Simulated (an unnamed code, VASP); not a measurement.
**Two plane-wave programs on RbBr**

```
Rb Br
1.0
     4.12608    0.00000    0.00000
     0.00000    4.12608    0.00000
     0.00000    0.00000    4.12608
Rb Br
1 1
Direct
  0.00000 0.00000 0.00000
  0.50000 0.50000 0.50000
```

Alike in both runs: task relaxation of cell and atoms; functional revPBE; k mesh 6 × 6 × 6; no spin polarisation.

```csv
,VASP,unnamed code
version,VASP 6.6.1,unnamed code
potentials or method,"VASP PAW PBE potentials, release 64 (Rb_sv, Br)","PAW with the unnamed code's default frozen-core files, scalar-relativistic"
plane-wave cutoff (eV),600,420
occupations,"gaussian, width 0.01 eV",fixed
valence electrons in the cell,16,16
```

The unnamed code gave:

```
relaxed volume (Å³/atom)                                     : 40.51
relaxed cell length with the largest relative difference (Å) : 4.327
```

Question: Estimate VASP's values.

Answer: Relaxed volume (Å³/atom): 40.60; relaxed cell length with the largest relative difference (Å): 4.330.

VASP's potentials were made for PBE, not for revPBE.

Noted on VASP's run: the volume moved by over 15 %.

Cost of the runs:

- unnamed code: 2.5 s of wall time on 1 thread of an AMD EPYC 9R14 (Zen 4), started by `dft run input.yaml --threads 1 --pin off --max-ram 2560MiB --backend cpu --events-out ev --progress --plain --runs-dir out`.

Each run was timed once on a shared host, so it is rough. The unnamed code's time covers its whole relaxation, of 5 steps. The unnamed code was a development build.
